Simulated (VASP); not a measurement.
# HfSi2 (Cmcm) in VASP: relaxation of cell and atoms with PBE

Aim: the relaxation of cell and atoms of HfSi2 with PBE.

All numbers are computed with VASP 6.6.1; they aren't measurements. Logs are shortened: lines on timing, memory, paths and dates and some standing lists are left out, and cuts for length are marked.

## (1) The cell of the first run

It takes space group Cmcm (No. 63, orthorhombic). Conventional cell: a = 3.706 Å, b = 14.538 Å, c = 3.651 Å, α = 90.00°, β = 90.00°, γ = 90.00°. Hf (site symmetry m2m) has 10 Si at 2.70 to 2.97 Å and 6 Hf at 3.55 to 3.71 Å within 3.8 Å. Within 3.2 Å of Si (site symmetry m2m) lie 2 Si at 2.42 Å and 6 Hf at 2.70 to 2.97 Å. Within 3.4 Å of Si (site symmetry m2m) lie 8 Si at 2.60 to 3.39 Å and 4 Hf at 2.79 to 2.81 Å.

## (2) Relaxation of cell and atoms, PBE

File INCAR:

```
SYSTEM = HfSi2
ALGO = Normal ; EDIFF = 1E-7
EDIFFG = -0.01 ; ENCUT = 500
GGA = PE ; GGA_COMPAT = .FALSE.
IBRION = 2 ; ISIF = 3
ISMEAR = 0 ; LASPH = .TRUE.
LCHARG = .FALSE. ; LREAL = .FALSE.
LWAVE = .FALSE. ; NELM = 120
NELMIN = 4 ; NSW = 100
PREC = Accurate ; SIGMA = 0.1
```

File KPOINTS:

```
k-points
0
G
  10 10 10
  0 0 0
```

File POSCAR:

```
HfSi2
1.0
    1.8527798314     -7.2692261298      0.0000000000
    1.8527798314      7.2692261298      0.0000000000
    0.0000000000      0.0000000000      3.6512467842
Hf Si
2 4
Direct
    0.8951302007      0.1048697993      0.7500000000
    0.1048697993      0.8951302007      0.2500000000
    0.5545934437      0.4454065563      0.7500000000
    0.4454065563      0.5545934437      0.2500000000
    0.2501194988      0.7498805012      0.7500000000
    0.7498805012      0.2501194988      0.2500000000
```

Potentials or basis: VASP PAW PBE potentials, release 64 (Hf_pv, Si).

The run is started by

```console
$ cat potpaw_PBE.64/Hf_pv/POTCAR potpaw_PBE.64/Si/POTCAR > POTCAR
$ mpirun -np 1 vasp_std > vasp.out
```

OUTCAR:

```text
SYSTEM = HfSi2
   EDIFF = 1E-7
   EDIFFG = -0.01
   ENCUT = 500
   GGA = PE
   IBRION = 2
   ISIF = 3
   ISMEAR = 0
   LASPH = .TRUE.
   LREAL = .FALSE.
   NELM = 120
   NELMIN = 4
   NSW = 100
   PREC = Accurate

 ion  position               nearest neighbor table
   1  0.895  0.105  0.750-   4 2.70   4 2.70   4 2.70   4 2.70   6 2.79   6 2.79   5 2.81   5 2.81
                             3 2.97   3 2.97   2 3.55   2 3.55
   2  0.105  0.895  0.250-   3 2.70   3 2.70   3 2.70   3 2.70   5 2.79   5 2.79   6 2.81   6 2.81
                             4 2.97   4 2.97   1 3.55   1 3.55
   3  0.555  0.445  0.750-   4 2.42   4 2.42   2 2.70   2 2.70   2 2.70   2 2.70   1 2.97   1 2.97

   4  0.445  0.555  0.250-   3 2.42   3 2.42   1 2.70   1 2.70   1 2.70   1 2.70   2 2.97   2 2.97

   5  0.250  0.750  0.750-   6 2.60   6 2.60   6 2.60   6 2.60   2 2.79   2 2.79   1 2.81   1 2.81

   6  0.750  0.250  0.250-   5 2.60   5 2.60   5 2.60   5 2.60   1 2.79   1 2.79   2 2.81   2 2.81

  LATTYP: Found a base centered orthorhombic cell.
 ALAT       =     3.7055596628
 B/A-ratio  =     3.9234160512
 C/A-ratio  =     0.9853428676

  Lattice vectors:

 A1 = (   1.8527798314,  -7.2692261298,   0.0000000000)
 A2 = (   1.8527798314,   7.2692261298,   0.0000000000)
 A3 = (   0.0000000000,   0.0000000000,   3.6512467842)

Analysis of symmetry for initial positions (statically):
=====================================================================
 Subroutine PRICEL returns:
 Original cell was already a primitive cell.

 Routine SETGRP: Setting up the symmetry group for a
 base centered orthorhombic supercell.

 Subroutine GETGRP returns: Found  8 space group operations
 (whereof  4 operations were pure point group operations)
 out of a pool of  8 trial point group operations.

The static configuration has the point symmetry C_2h.
 The point group associated with its full space group is D_2h.

Analysis of symmetry for dynamics (positions and initial velocities):
=====================================================================
 Subroutine PRICEL returns:
 Original cell was already a primitive cell.

 Routine SETGRP: Setting up the symmetry group for a
 base centered orthorhombic supercell.

 Subroutine GETGRP returns: Found  8 space group operations
 (whereof  4 operations were pure point group operations)
 out of a pool of  8 trial point group operations.

The dynamic configuration has the point symmetry C_2h.
 The point group associated with its full space group is D_2h.

 Subroutine INISYM returns: Found  8 space group operations
 (whereof  4 operations are pure point group operations),
 and found     1 'primitive' translations

----------------------------------------------------------------------------------------

                                     Primitive cell

  volume of cell :      98.3520

  direct lattice vectors                    reciprocal lattice vectors
     1.852779831 -7.269226130  0.000000000     0.269864768 -0.068783113  0.000000000
     1.852779831  7.269226130  0.000000000     0.269864768  0.068783113  0.000000000
     0.000000000  0.000000000  3.651246784     0.000000000  0.000000000  0.273879050

  length of vectors
     7.501629265  7.501629265  3.651246784     0.278492567  0.278492567  0.273879050

  position of ions in fractional coordinates (direct lattice)
     0.895130201  0.104869799  0.750000000
     0.104869799  0.895130201  0.250000000
     0.554593444  0.445406556  0.750000000
     0.445406556  0.554593444  0.250000000
     0.250119499  0.749880501  0.750000000
     0.749880501  0.250119499  0.250000000

  ion indices of the primitive-cell ions
   primitive index   ion index
                 1           1
                 2           2
                 3           3
                 4           4
                 5           5
                 6           6

----------------------------------------------------------------------------------------

 KPOINTS: k-points

Automatic generation of k-mesh.
 Grid dimensions read from file:
 generate k-points for:   10   10   10

 Generating k-lattice:

  Cartesian coordinates                     Fractional coordinates (reciprocal lattice)
     0.026986477 -0.006878311  0.000000000     0.100000000  0.000000000  0.000000000
     0.026986477  0.006878311  0.000000000     0.000000000  0.100000000  0.000000000
     0.000000000  0.000000000  0.027387905     0.000000000  0.000000000  0.100000000

  Length of vectors
     0.027849257  0.027849257  0.027387905

  Shift w.r.t. Gamma in fractional coordinates (k-lattice)
     0.000000000  0.000000000  0.000000000

 Subroutine IBZKPT returns following result:
 ===========================================

 Found    186 irreducible k-points:

 Following reciprocal coordinates:
            Coordinates               Weight
  0.000000  0.000000  0.000000      1.000000
  0.100000  0.000000  0.000000      4.000000
  0.200000  0.000000  0.000000      4.000000
  0.300000  0.000000  0.000000      4.000000
  0.400000 -0.000000  0.000000      4.000000
  0.500000  0.000000  0.000000      2.000000
[... 16 lines left out ...]
  0.300000  0.300000  0.000000      2.000000
  0.400000  0.300000  0.000000      4.000000
 [... further k-points ...]
   k-points           NKPTS =    186   k-points in BZ     NKDIM =    186   number of bands    NBANDS=     22
   number of dos      NEDOS =    301   number of ions     NIONS =      6
   total plane-waves  NPLWV =  87808
   dimension x,y,z NGX =    56 NGY =   56 NGZ =   28
   dimension x,y,z NGXF=   112 NGYF=  112 NGZF=   56
   ions per type =               2   4
   NGX,Y,Z   is equivalent  to a cutoff of  12.41, 12.41, 12.75 a.u.
   NGXF,Y,Z  is equivalent  to a cutoff of  24.82, 24.82, 25.50 a.u.
 SYSTEM =  HfSi2
   PREC   = accura    normal or accurate (medium, high low for compatibility)
   ISTART =      0    job   : 0-new  1-cont  2-samecut
   ICHARG =      2    charge: 1-file 2-atom 10-const
   ISPIN  =      1    spin polarized calculation?
   LNONCOLLINEAR =      F non collinear calculations
   LSORBIT =      F    spin-orbit coupling
   LASPH  =      T    aspherical Exc in radial PAW
   ENCUT  =  500.0 eV  36.75 Ry    6.06 a.u.  13.68 13.68  6.66*2*pi/ulx,y,z
   NELM   =    120;   NELMIN=  4; NELMDL= -5     # of ELM steps
   EDIFF  = 0.1E-06   stopping-criterion for ELM
   LREAL  =      F    real-space projection
   EDIFFG = -.1E-01   stopping-criterion for IOM
   NSW    =    100    number of steps for IOM
   IBRION =      2    ionic relax: 0-MD 1-quasi-New 2-CG
   NFREE  =      1    steps in history (QN), initial steepest desc. (CG)
   ISIF   =      3    stress and relaxation
   ISYM   =      2    0-nonsym 1-usesym 2-fastsym
   POTIM  = 0.5000    time-step for ionic-motion
   TEBEG  =    0.0;   TEEND  =   0.0 temperature during run
   PSTRESS=    0.0 pullay stress
   NELECT =      36.0000    total number of electrons
   NUPDOWN=      -1.0000    fix difference up-down
   EMIN   =  10.00;   EMAX   =-10.00  energy-range for DOS
   EFERMI =   0.00;   METHOD = LEGACY
   ISMEAR =     0;   SIGMA  =   0.10  broadening in eV -4-tet -1-fermi 0-gaus
   EFERMI_NEDOS =   21; number of points for ismear=-14 and -15
   IALGO  =     38    algorithm
   IMIX   =      4    mixing-type and parameters
     AMIX     =   0.40;   BMIX     =  1.00
     AMIX_MAG =   1.60;   BMIX_MAG =  1.00
  volume/ion in A,a.u.               =      16.39       110.62
  Fermi-wavevector in a.u.,A,eV,Ry     =   1.171066  2.212993 18.658961  1.371395
  Thomas-Fermi vector in A             =   2.307515
   LORBIT       =      0    0 simple, 1 ext, 2 COOP (PROOUT), +10 PAW based schemes
   GGA     = PE    functional components
   LHFCALC =     F    Hartree Fock is set to
   AEXX    =    0.0000 exact exchange contribution
   IVDW    =     0    specifies the selected vdW correction
   LEPSILON=     F    determine dielectric tensor
   LRPA    =     F    only Hartree local field effects (RPA)
 conjugate gradient relaxation of ions
 non-spin polarized calculation
 Gauss-broadening in eV      SIGMA  =   0.10
  energy-cutoff  :      500.00
  volume of cell :       98.35
 maximum number of plane-waves:      2523
   NGX = 27   NGY = 27   NGZ = 13

--------------------------------------- Ionic step        1  -------------------------------------------

 number of electron      35.9999997 magnetization

 Free energy of the ion-electron system (eV)
  ---------------------------------------------------
  ext. energy  EPLUGINS =         0.00000000
  ---------------------------------------------------
  free energy    TOTEN  =       -44.93260776 eV

  energy without entropy =      -44.92576755  energy(sigma->0) =      -44.92918765

------------------------ aborting loop because EDIFF is reached ----------------------------------------

  FORCE on cell =-STRESS in cart. coord.  units (eV):
  Direction    XX          YY          ZZ          XY          YZ          ZX
  --------------------------------------------------------------------------------------
  -------------------------------------------------------------------------------------
  Total       -0.6280059      0.1005293      0.1751918      0.0000000     -0.0000000      0.0000000
  in kB      -10.2303646      1.6376458      2.8539155      0.0000000     -0.0000000      0.0000000
  external PRESSURE =      -1.9129344 kB  Pullay stress =       0.0000000 kB
[... 225 lines left out ...]
  energy  without entropy=      -44.9288487285  energy(sigma->0) =      -44.93232274

--------------------------------------- Ionic step        7  -------------------------------------------

 number of electron      35.9999997 magnetization

 Free energy of the ion-electron system (eV)
  ---------------------------------------------------
  ext. energy  EPLUGINS =         0.00000000
  ---------------------------------------------------
  free energy    TOTEN  =       -44.93585016 eV

  energy without entropy =      -44.92890513  energy(sigma->0) =      -44.93237764

 E-fermi :   8.3223     XC(G=0): -11.3612

 val. band max:        8.3220108790   @ k =   0.2000   0.0000   0.4000
 cond. band min:       8.3231227807   @ k =   0.3000   0.2000   0.0000
 fundamental gap:      0.0011119017
 Fermi energy:         8.3223000462

 k-point     1 :       0.0000    0.0000    0.0000
  band No.  band energies     occupation
      1     -22.5211      2.00000
      2     -22.4357      2.00000
      3     -22.4204      2.00000
      4     -22.4056      2.00000
      5     -22.3894      2.00000
      6     -22.3610      2.00000
[... 574 lines left out ...]
      6     -22.3545      2.00000
[... 14 lines left out ...]
     21       9.2241      0.00000
     22      10.2258      0.00000

 [... further k-points ...]

------------------------ aborting loop because EDIFF is reached ----------------------------------------

  FORCE on cell =-STRESS in cart. coord.  units (eV):
  Direction    XX          YY          ZZ          XY          YZ          ZX
  --------------------------------------------------------------------------------------
  -------------------------------------------------------------------------------------
  Total       -0.0107714      0.0216834     -0.0028020      0.0000000      0.0000000      0.0000000
  in kB       -0.1755363      0.3533647     -0.0456635      0.0000000      0.0000000      0.0000000
  external PRESSURE =       0.0440550 kB  Pullay stress =       0.0000000 kB
[... 21 lines left out ...]
  FREE ENERGIE OF THE ION-ELECTRON SYSTEM (eV)
  ---------------------------------------------------
  free  energy   TOTEN  =       -44.9358501564 eV

  energy  without entropy=      -44.9289051254  energy(sigma->0) =      -44.93237764

 reached required accuracy - stopping structural energy minimisation
```

It took 40 min on 1 thread of Oxide Virtual Turin-like, shared host; peak memory 0.5 GiB.

What came out:

```yaml
Free_energy: -44.9359 eV
Relaxed_volume: 16.39 Å³/atom
Relaxed_cell: a = 7.526 Å, b = 7.526 Å, c = 3.658 Å, α = 90.00°, β = 90.00°, γ = 151.68°
Space_group_after_relaxing_to_0.1_Å: Cmcm (No. 63)
Energy_gained_by_relaxing: 0.5 meV/atom
Ionic_steps: 7
Pressure_after_relaxing: 0.0 GPa
Largest_force_after_relaxing: 0.007 eV/Å
Band_gap_on_the_k_mesh: zero (bands 18 and 19 overlap by 0.91 eV)
```

Forces on the atoms (eV/Å):
```
Hf   0.000 -0.007  0.000
Hf   0.000  0.007  0.000
Si   0.000  0.003  0.000
Si   0.000 -0.003  0.000
Si   0.000  0.001  0.000
Si   0.000 -0.001  0.000
```

Step by step:
```tsv
step	energy change (eV)	largest force (eV/Å)	pressure (GPa)	volume (Å³)
1	0.0000	0.0787	-0.19	98.35
2	-0.0025	0.0369	0.22	98.07
3	-0.0025	0.0404	0.29	98.03
4	-0.0029	0.0377	-0.17	98.39
5	-0.0029	0.0382	-0.09	98.32
6	-0.0032	0.0168	-0.03	98.32
7	-0.0032	0.0071	0.00	98.31
```

Final structure:
```
Hf Si
1.0
     1.84145   -7.29772    0.00000
     1.84145    7.29772    0.00000
     0.00000    0.00000    3.65796
Hf Si
2 4
Direct
  0.89451 0.10549 0.75000
  0.10549 0.89451 0.25000
  0.55413 0.44587 0.75000
  0.44587 0.55413 0.25000
  0.25032 0.74968 0.75000
  0.74968 0.25032 0.25000
```

Levels at points of the mesh, in eV from the Fermi level:
| k point | band 16 | band 17 | band 18 | band 19 | band 20 | band 21 |
| --- | --- | --- | --- | --- | --- | --- |
| (0.00, 0.00, 0.00) | -2.53 | -2.53 | -0.09 | 1.20 | 1.33 | 1.67 |
| (0.50, 0.00, 0.00) | -1.58 | -0.86 | -0.51 | -0.41 | 0.81 | 0.84 |
| (0.50, 0.50, 0.00) | -2.13 | -1.60 | 0.33 | 1.22 | 1.34 | 1.54 |
| (0.00, 0.00, 0.50) | -1.96 | -0.09 | -0.09 | 0.06 | 0.06 | 1.65 |
| (0.50, 0.00, 0.50) | -3.51 | -2.41 | -2.41 | 1.89 | 1.89 | 2.74 |
| (0.50, 0.50, 0.50) | -2.29 | -0.95 | -0.95 | 0.02 | 0.02 | 2.42 |

Caveat: spin-orbit coupling is left out, which moves the levels of the heavy elements.
